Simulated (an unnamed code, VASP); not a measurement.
# GaN in VASP and in the unnamed code

File INCAR:

```
SYSTEM = GaN
PREC = Accurate
ENCUT = 520
EDIFF = 1E-6
ISMEAR = -1
SIGMA = 0.05
LREAL = .False.
LASPH = .True.
NELM = 100
ALGO = Normal
ISIF = 2
LWAVE = .False.
LCHARG = .False.
GGA = PE
NBANDS = 16
```

File KPOINTS:

```
Automatic mesh
0
Gamma
  6 6 8
  0 0 0
```

The input POSCAR:

```
GaN
1.0
    5.2303800000      0.0000000000      0.0000000000
   -2.6151900000      4.5296400000      0.0000000000
    0.0000000000      0.0000000000      3.3901000000
Ga N
1 1
Direct
   -0.0055300000     -0.0001370000      0.4984210000
    0.0036180000      0.0052180000     -0.0134500000
```

Contents of input.yaml:

```yaml
crystal:
  lattice:
    - [5.23038, 0.0, 0.0]
    - [-2.61519, 4.52964, 0.0]
    - [0.0, 0.0, 3.3901]
  atoms:
    - { symbol: Ga, position: [-0.00553, -0.000137, 0.498421] }
    - { symbol: "N", position: [0.003618, 0.005218, -0.01345] }
hamiltonian:
  xc: pbe
  pseudopotentials: { kind: paw }
kpoints:
  mp_grid: { grid: [6, 6, 8] }
scf:
  occupations: { method: fermi_dirac, width: 0.05 }
output:
  forces: true
  stress: true
  eigenvalues: true
```

Change from the starting cell: atoms moved at random, drawn with an rms of 0.05 Å.

Alike in both runs: task single point; functional PBE; k mesh 6 × 6 × 8; occupations fermi-dirac, width 0.05 eV; no spin polarisation.

```csv
,VASP,unnamed code
version,VASP 6.6.1,unnamed code
potentials or method,"VASP PAW PBE potentials, release 64 (Ga_d, N)",unnamed-code PAW
plane-wave cutoff (eV),520,420
valence electrons in the cell,18,18
```

```csv
,VASP,unnamed code,unnamed code less VASP
gap on the k mesh at the Fermi level (eV),1.17,1.17,+0.003
least direct gap on the mesh (eV),2.85,2.86,+0.006
pressure (GPa),0.0,0.2,+0.26
"traceless stress, the component that is largest in VASP (GPa)",0.16,0.16,+0.005
rms of the force components (eV/Å),1.348,1.393,+0.0448
```

Atom by atom the forces differ by 0.045 eV/Å (rms over components). The functional is the same, so the differences come from potentials, cutoffs and numerics.

Cost of the runs:

|  | VASP | unnamed code |
| --- | --- | --- |
| wall time | not given | 7.8 s |
| run on | 1 core | 2 threads |
| processor | Intel Xeon 6975P-C | Arm Neoverse V1 |
| launch command | `mpirun -np 1 vasp_std > vasp.out` | `dft run input.yaml --threads 2 --pin off --max-ram 5632MiB --backend cpu --events-out ev --progress --plain --runs-dir out` |

Each time is that of a single run on a host shared with other jobs, which can slow it. A run may also have computed things that aren't shown. The unnamed code was a development build. These times show the scale of the cost.
